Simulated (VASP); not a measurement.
# AlN in VASP: single point with PBEsol

Aim: the single point of AlN with PBEsol.

Program: VASP 6.6.1. These are calculated values, not measurements. Logs are shortened: lines on timing, memory, paths and dates and some standing lists are left out, and cuts for length are marked.

**1. The cell of the first run**

The cell holds a disordered packing, 96 atoms: a = 9.715 Å, b = 11.218 Å, c = 10.366 Å, α = 90.00°, β = 90.00°, γ = 90.00°.

**2. Single point, PBEsol**

The input, INCAR:

```
SYSTEM = AlN
ALGO     = Normal         ! electronic algorithm
EDIFF    = 1E-6           ! SCF threshold, eV
ENCUT    = 520            ! plane-wave cutoff, eV
GGA      = PS             ! functional
GGA_COMPAT= .False.      
ISIF     = 2              ! what is computed and relaxed
ISMEAR   = -1             ! smearing method
LASPH    = .True.         ! aspherical terms in the spheres
LCHARG   = .False.        ! write CHGCAR
LREAL    = Auto         
LWAVE    = .False.        ! write WAVECAR
NBANDS   = 246            ! bands
NELM     = 120            ! most SCF steps
PREC     = Accurate       ! precision mode
SIGMA    = 0.05           ! smearing width, eV
```

The input, KPOINTS:

```
k-points
0
Gamma
  1 1 1
  0 0 0
```

The input, POSCAR:

```
AlN
1.0
    9.7151060000      0.0000000000      0.0000000000
    0.0000000000     11.2180380000      0.0000000000
    0.0000000000      0.0000000000     10.3657390000
Al N
48 48
Direct
    0.1571310000      0.0977350000      0.2189320000
    0.1571460000      0.0977240000      0.7189620000
    0.9919140000      0.3477710000      0.2185850000
    0.9919050000      0.3477590000      0.7185910000
    0.4952340000      0.0938450000      0.1498770000
    0.4952250000      0.0938240000      0.6498680000
    0.3198250000      0.3437950000      0.2193950000
    0.3198190000      0.3437750000      0.7193940000
    0.1585490000      0.5969740000      0.2192740000
    0.1585450000      0.5969790000      0.7192790000
    0.9915590000      0.8467250000      0.2190770000
    0.9915630000      0.8467100000      0.7190770000
    0.8217270000      0.0985820000      0.1507720000
    0.8217380000      0.0985740000      0.6507930000
    0.6549380000      0.3439280000      0.1499870000
    0.6549480000      0.3439220000      0.6500310000
    0.4925990000      0.5905760000      0.1511700000
    0.4926050000      0.5905610000      0.6511390000
    0.3273960000      0.8494300000      0.1511390000
    0.3273860000      0.8494060000      0.6511410000
    0.8268020000      0.5961110000      0.2186530000
    0.8267950000      0.5961230000      0.7186620000
    0.6629630000      0.8427130000      0.2200570000
    0.6629630000      0.8426660000      0.7200650000
    0.9950630000      0.1836870000      0.4679840000
    0.9950580000      0.1836950000      0.9679750000
    0.3211610000      0.1822890000      0.4690230000
    0.3211680000      0.1822800000      0.9690580000
    0.1591110000      0.4300960000      0.4691660000
    0.1590970000      0.4300760000      0.9691610000
    0.9925710000      0.6799350000      0.4691600000
    0.9925690000      0.6799340000      0.9691760000
    0.6587490000      0.1788960000      0.4004060000
    0.6587410000      0.1788710000      0.9003910000
    0.4970490000      0.4305540000      0.3996840000
    0.4970380000      0.4305490000      0.8996940000
    0.3211600000      0.6770490000      0.4677390000
    0.3211380000      0.6770310000      0.9677570000
    0.1525000000      0.9336000000      0.4684440000
    0.1525050000      0.9335840000      0.9684400000
    0.8296190000      0.4317330000      0.4689010000
    0.8296310000      0.4317210000      0.9688950000
    0.6638210000      0.6808470000      0.4687100000
    0.6638140000      0.6808330000      0.9687400000
    0.4865380000      0.9319160000      0.3995710000
    0.4865500000      0.9319130000      0.8995520000
    0.8237510000      0.9252090000      0.4686600000
    0.8237470000      0.9252040000      0.9686470000
    0.9954140000      0.1838520000      0.1590100000
    0.9954180000      0.1838230000      0.6590530000
    0.3211580000      0.1813380000      0.1581690000
    0.3211460000      0.1813420000      0.6581660000
    0.1588510000      0.4306340000      0.1585540000
    0.1588440000      0.4306240000      0.6585610000
    0.9928040000      0.6801240000      0.1593270000
    0.9928000000      0.6800990000      0.6593360000
    0.6578180000      0.1791330000      0.2121000000
    0.6578030000      0.1791190000      0.7121240000
    0.4963600000      0.4294040000      0.2120690000
    0.4963650000      0.4294200000      0.7120860000
    0.3214530000      0.6772790000      0.1612510000
    0.3214570000      0.6772680000      0.6612550000
    0.1520930000      0.9337280000      0.1587440000
    0.1520810000      0.9337300000      0.6587720000
    0.8294970000      0.4317370000      0.1582680000
    0.8294900000      0.4317270000      0.6583000000
    0.6638480000      0.6802390000      0.1586400000
    0.6638500000      0.6802180000      0.6586190000
    0.4879950000      0.9315330000      0.2117790000
    0.4880020000      0.9315320000      0.7117770000
    0.8243250000      0.9251610000      0.1590870000
    0.8243280000      0.9251250000      0.6591300000
    0.1575910000      0.0978810000      0.4074950000
    0.1576140000      0.0978780000      0.9074960000
    0.9922560000      0.3480840000      0.4079080000
    0.9922560000      0.3480810000      0.9079000000
    0.4955030000      0.0944520000      0.4609690000
    0.4955060000      0.0944410000      0.9609710000
    0.3204560000      0.3447340000      0.4080800000
    0.3204360000      0.3447200000      0.9080920000
    0.1574330000      0.5961390000      0.4085300000
    0.1574240000      0.5961360000      0.9085300000
    0.9915140000      0.8462890000      0.4085270000
    0.9915340000      0.8462840000      0.9085150000
    0.8221250000      0.0983990000      0.4596510000
    0.8221130000      0.0983880000      0.9596230000
    0.6551800000      0.3434960000      0.4614330000
    0.6551770000      0.3434750000      0.9614160000
    0.4928430000      0.5914680000      0.4601580000
    0.4928340000      0.5914540000      0.9602010000
    0.3270330000      0.8493130000      0.4600970000
    0.3270380000      0.8493000000      0.9600760000
    0.8268760000      0.5963030000      0.4079840000
    0.8268760000      0.5963020000      0.9079900000
    0.6617830000      0.8434440000      0.4079300000
    0.6617800000      0.8434100000      0.9079300000
```

Potentials or basis: VASP PAW PBE potentials, release 64 (Al, N).

Launch:

```
cat potpaw_PBE.64/Al/POTCAR potpaw_PBE.64/N/POTCAR > POTCAR
mpirun -np 1 vasp_gam > vasp.out
```

OUTCAR:

```text
SYSTEM = AlN
   EDIFF = 1E-6
   ENCUT = 520
   GGA = PS
   ISIF = 2
   ISMEAR = -1
   LASPH = .True.
   LREAL = Auto
   NELM = 120
   PREC = Accurate

 ion  position               nearest neighbor table
   1  0.157  0.098  0.219-  63 1.94  49 1.95  51 1.95  73 1.95  25 3.17  39 3.18   7 3.18  40 3.18
                            28 3.19  27 3.19  26 3.19   3 3.23  11 3.24  19 3.31  13 3.33   5 3.36
   2  0.157  0.098  0.719-  64 1.94  50 1.95  52 1.95  74 1.95  26 3.17  40 3.17   8 3.18  39 3.18
                            27 3.19  28 3.19  25 3.19   4 3.23  12 3.24  20 3.32  14 3.33   6 3.36
   3  0.992  0.348  0.219-  49 1.94  65 1.94  75 1.96  53 1.97  42 3.17  25 3.17  41 3.18  26 3.18
                             7 3.19  30 3.19  29 3.20  21 3.21   9 3.23   1 3.23  13 3.32  15 3.35
   4  0.992  0.348  0.719-  50 1.94  66 1.94  76 1.96  54 1.97  26 3.17  41 3.17  42 3.18  25 3.18
                             8 3.19  29 3.19  30 3.20  22 3.21  10 3.23   2 3.23  14 3.32  16 3.35
   5  0.495  0.094  0.150-  69 1.93  57 1.96  51 1.96  78 1.96  28 2.71  45 3.16  46 3.17  13 3.17
                            34 3.18  19 3.19  33 3.19  15 3.21  23 3.33   7 3.36   1 3.36
   6  0.495  0.094  0.650-  70 1.93  58 1.96  52 1.96  77 1.96  27 2.71  46 3.16  45 3.17  14 3.17
                            33 3.18  20 3.19  34 3.19  16 3.21  24 3.34   8 3.36   2 3.36
   7  0.320  0.344  0.219-  51 1.93  53 1.95  79 1.96  59 1.97  35 2.72  27 3.16  28 3.16  29 3.17
                            30 3.18   1 3.18   3 3.19   9 3.24  17 3.31  15 3.33   5 3.36
   8  0.320  0.344  0.719-  52 1.93  54 1.95  80 1.96  60 1.97  36 2.72  28 3.16  27 3.17  30 3.17
                            29 3.18   2 3.18   4 3.19  10 3.24  18 3.31  16 3.33   6 3.36
   9  0.159  0.597  0.219-  61 1.92  81 1.96  55 1.96  53 1.97  37 3.15  38 3.18  31 3.19  32 3.19
[... 125 lines left out ...]
  95  0.662  0.843  0.408-  47 1.93  43 1.93  23 1.95  45 1.97
  96  0.662  0.843  0.908-  48 1.93  44 1.93  24 1.95  46 1.97

  LATTYP: Found a simple orthorhombic cell.
 ALAT       =     9.7151060000
 B/A-ratio  =     1.0669712713
 C/A-ratio  =     1.1547005251

  Lattice vectors:

 A1 = (  -9.7151060000,   0.0000000000,   0.0000000000)
 A2 = (   0.0000000000,   0.0000000000,  10.3657390000)
 A3 = (   0.0000000000,  11.2180380000,   0.0000000000)

Analysis of symmetry for initial positions (statically):
=====================================================================
 Subroutine PRICEL returns:
 Original cell was already a primitive cell.

 Routine SETGRP: Setting up the symmetry group for a
 simple orthorhombic supercell.

 Subroutine GETGRP returns: Found  1 space group operations
 (whereof  1 operations were pure point group operations)
 out of a pool of  8 trial point group operations.

The static configuration has the point symmetry C_1 .

Analysis of symmetry for dynamics (positions and initial velocities):
=====================================================================
 Subroutine PRICEL returns:
 Original cell was already a primitive cell.

 Routine SETGRP: Setting up the symmetry group for a
 simple orthorhombic supercell.

 Subroutine GETGRP returns: Found  1 space group operations
 (whereof  1 operations were pure point group operations)
 out of a pool of  8 trial point group operations.

The dynamic configuration has the point symmetry C_1 .

 Subroutine INISYM returns: Found  1 space group operations
 (whereof  1 operations are pure point group operations),
 and found     1 'primitive' translations
[... 227 lines left out ...]
 SYSTEM =  AlN
   PREC   = accura    normal or accurate (medium, high low for compatibility)
   ISTART =      0    job   : 0-new  1-cont  2-samecut
   ICHARG =      2    charge: 1-file 2-atom 10-const
   ISPIN  =      1    spin polarized calculation?
   LNONCOLLINEAR =      F non collinear calculations
   LSORBIT =      F    spin-orbit coupling
   LASPH  =      T    aspherical Exc in radial PAW
   ENCUT  =  520.0 eV  38.22 Ry    6.18 a.u.  18.06 20.86 19.27*2*pi/ulx,y,z
   NELM   =    120;   NELMIN=  2; NELMDL= -5     # of ELM steps
   EDIFF  = 0.1E-05   stopping-criterion for ELM
   LREAL  =      T    real-space projection
   EDIFFG = 0.1E-04   stopping-criterion for IOM
   NSW    =      0    number of steps for IOM
   IBRION =     -1    ionic relax: 0-MD 1-quasi-New 2-CG
   NFREE  =      0    steps in history (QN), initial steepest desc. (CG)
   ISIF   =      2    stress and relaxation
   ISYM   =      2    0-nonsym 1-usesym 2-fastsym
   POTIM  = 0.5000    time-step for ionic-motion
   TEBEG  =    0.0;   TEEND  =   0.0 temperature during run
   PSTRESS=    0.0 pullay stress
   NELECT =     384.0000    total number of electrons
   NUPDOWN=      -1.0000    fix difference up-down
   EMIN   =  10.00;   EMAX   =-10.00  energy-range for DOS
   EFERMI =   0.00;   METHOD = LEGACY
   ISMEAR =    -1;   SIGMA  =   0.05  broadening in eV -4-tet -1-fermi 0-gaus
   EFERMI_NEDOS =   21; number of points for ismear=-14 and -15
   IALGO  =     38    algorithm
   IMIX   =      4    mixing-type and parameters
     AMIX     =   0.40;   BMIX     =  1.00
     AMIX_MAG =   1.60;   BMIX_MAG =  1.00
  volume/ion in A,a.u.               =      11.77        79.41
  Fermi-wavevector in a.u.,A,eV,Ry     =   1.142520  2.159049 17.760380  1.305351
  Thomas-Fermi vector in A             =   2.279217
   LORBIT       =      0    0 simple, 1 ext, 2 COOP (PROOUT), +10 PAW based schemes
   GGA     = PS    functional components
   LHFCALC =     F    Hartree Fock is set to
   AEXX    =    0.0000 exact exchange contribution
   IVDW    =     0    specifies the selected vdW correction
   LEPSILON=     F    determine dielectric tensor
   LRPA    =     F    only Hartree local field effects (RPA)
 non-spin polarized calculation
  energy-cutoff  :      520.00
  volume of cell :     1129.70
 maximum number of plane-waves:     15228
   NGX = 37   NGY = 41   NGZ = 39

 number of electron     384.0000011 magnetization

 Free energy of the ion-electron system (eV)
  ---------------------------------------------------
  ext. energy  EPLUGINS =         0.00000000
  ---------------------------------------------------
  free energy    TOTEN  =      -739.98968413 eV

  energy without entropy =     -739.98968413  energy(sigma->0) =     -739.98968413

 E-fermi :   6.2692     XC(G=0): -10.5421

 val. band max:        5.0817796169   @ k =   0.0000   0.0000   0.0000
 cond. band min:       8.1128880041   @ k =   0.0000   0.0000   0.0000
 fundamental gap:      3.0311083872
 Fermi energy:         6.2691554854

 k-point     1 :       0.0000    0.0000    0.0000
  band No.  band energies     occupation
      1      -9.6803      2.00000
      2      -9.0694      2.00000
      3      -9.0427      2.00000
      4      -9.0366      2.00000
      5      -8.8483      2.00000
      6      -8.8338      2.00000
[... 196 lines left out ...]
    203      10.2448      0.00000
    204      10.3067      0.00000
 [bands above 204 left out]

------------------------ aborting loop because EDIFF is reached ----------------------------------------

  FORCE on cell =-STRESS in cart. coord.  units (eV):
  Direction    XX          YY          ZZ          XY          YZ          ZX
  --------------------------------------------------------------------------------------
  -------------------------------------------------------------------------------------
  Total     -115.9132147   -124.6580582    -72.0091067     -0.2545782     -0.3066229     -0.3481672
  in kB     -164.3912936   -176.7934701   -102.1252861     -0.3610498     -0.4348610     -0.4937802
  external PRESSURE =    -147.7700166 kB  Pullay stress =       0.0000000 kB

 VOLUME and BASIS-vectors are now :
 -----------------------------------------------------------------------------
  energy-cutoff  :      520.00
  volume of cell :     1129.70
      direct lattice vectors                 reciprocal lattice vectors
     9.715106000  0.000000000  0.000000000     0.102932485  0.000000000  0.000000000
     0.000000000 11.218038000  0.000000000     0.000000000  0.089142148  0.000000000
     0.000000000  0.000000000 10.365739000     0.000000000  0.000000000  0.096471655

 POSITION                                       TOTAL-FORCE (eV/Angst)
 -----------------------------------------------------------------------------------
      1.52654      1.09639      2.26939        -0.000298      0.001363      0.001937
      1.52669      1.09627      7.45257        -0.000532      0.002434      0.000181
      9.63655      3.90131      2.26580        -0.002103     -0.000859      0.000611
      9.63646      3.90117      7.44873        -0.000556     -0.001014     -0.000307
      4.81125      1.05276      1.55359         0.003495      0.005280      0.002349
      4.81116      1.05252      6.73636         0.003081      0.009107      0.003498
[... 88 lines left out ...]
      6.42929      9.46179      4.22850        -0.000911     -0.002607      0.002408
      6.42926      9.46141      9.41137        -0.000807     -0.000284      0.002607
 -----------------------------------------------------------------------------------
    total drift:                                0.001258     -0.015538      0.063246

  FREE ENERGIE OF THE ION-ELECTRON SYSTEM (eV)
  ---------------------------------------------------
  free  energy   TOTEN  =      -739.9896841277 eV

  energy  without entropy=     -739.9896841276  energy(sigma->0) =     -739.98968413
```

Wall time 5.9 min (1 thread of Oxide Virtual Turin-like, shared host); peak memory 0.86 GiB.

What came out:

```
Free energy            : -739.9897 eV
Pressure               : -14.8 GPa
Largest force          : 0.011 eV/Å
Band gap on the k mesh : 3.03 eV
```

Forces on the atoms (eV/Å):
```
Al   0.000  0.001  0.002
Al  -0.001  0.002  0.000
Al  -0.002 -0.001  0.001
Al  -0.001 -0.001  0.000
Al   0.003  0.005  0.002
Al   0.003  0.009  0.003
Al   0.001  0.001 -0.006
Al   0.002  0.004 -0.004
Al  -0.001 -0.002  0.001
Al  -0.001 -0.005  0.001
Al  -0.002  0.001 -0.003
Al  -0.002  0.001 -0.001
Al  -0.004  0.006  0.002
Al  -0.006  0.004  0.004
Al   0.003 -0.001  0.005
Al   0.002 -0.001  0.002
Al   0.001 -0.004  0.000
Al   0.000 -0.003  0.002
Al   0.001 -0.005 -0.001
Al   0.002 -0.001  0.002
Al  -0.002  0.002  0.002
Al  -0.001 -0.002  0.002
Al  -0.001  0.002 -0.001
Al  -0.001  0.005 -0.002
Al   0.005  0.001  0.001
Al   0.006 -0.002 -0.002
Al  -0.001 -0.002  0.003
Al  -0.002 -0.002 -0.002
Al   0.000 -0.005  0.000
Al   0.002 -0.002 -0.001
Al   0.001  0.000  0.001
Al   0.001  0.001 -0.003
Al  -0.002 -0.001 -0.001
Al  -0.002  0.001  0.001
Al  -0.004 -0.008  0.000
Al  -0.004 -0.007  0.000
Al  -0.003 -0.001  0.001
Al   0.000  0.001  0.000
Al   0.000  0.001 -0.001
Al   0.001  0.002 -0.004
Al   0.002 -0.005  0.000
Al   0.000 -0.004 -0.002
Al   0.002 -0.003 -0.002
Al   0.002 -0.004 -0.003
Al   0.005  0.002  0.003
Al   0.003  0.000  0.006
Al  -0.002  0.004  0.001
Al  -0.001  0.004 -0.002
N    0.002  0.001  0.004
N    0.002  0.003  0.001
N   -0.004  0.002  0.006
N   -0.002 -0.001  0.002
N   -0.001  0.003  0.003
N    0.000  0.004  0.002
N    0.000 -0.001  0.004
N    0.000  0.002  0.001
N    0.000  0.000  0.001
N    0.002  0.000 -0.004
N    0.000  0.004 -0.004
N   -0.001  0.001 -0.005
N   -0.003  0.001  0.007
N   -0.002  0.001  0.004
N   -0.005  0.001  0.009
N   -0.002 -0.001  0.004
N    0.003  0.003  0.007
N    0.004  0.004  0.004
N    0.003  0.001  0.006
N    0.002  0.001  0.005
N    0.000 -0.001 -0.003
N   -0.001 -0.004 -0.004
N    0.000 -0.007  0.006
N   -0.001 -0.002  0.000
N    0.003 -0.002 -0.003
N    0.001 -0.002  0.001
N    0.000  0.002 -0.001
N   -0.001  0.002  0.000
N    0.002 -0.004 -0.005
N    0.002 -0.003 -0.004
N   -0.002  0.002  0.004
N    0.001  0.002  0.002
N   -0.001  0.002 -0.002
N   -0.001  0.000 -0.001
N    0.003  0.000 -0.002
N    0.000  0.000  0.000
N   -0.006 -0.001 -0.010
N   -0.003  0.000 -0.009
N   -0.002 -0.002 -0.006
N   -0.001  0.000 -0.007
N    0.004  0.000 -0.005
N    0.004 -0.001 -0.007
N    0.001 -0.001 -0.009
N    0.002  0.000 -0.007
N    0.000  0.003  0.000
N    0.000  0.002  0.001
N   -0.001 -0.003  0.002
N   -0.001  0.000  0.003
```

Levels at points of the mesh, in eV from the valence-band top:
```tsv
k point	band 190	band 191	band 192	band 193	band 194	band 195
(0.00, 0.00, 0.00)	-0.41	-0.33	0.00	3.03	4.60	4.87
```

Caveat: the k points lie up to 0.65 Å⁻¹ apart; the PAW data sets were made with another functional, which shifts forces and pressure a little.
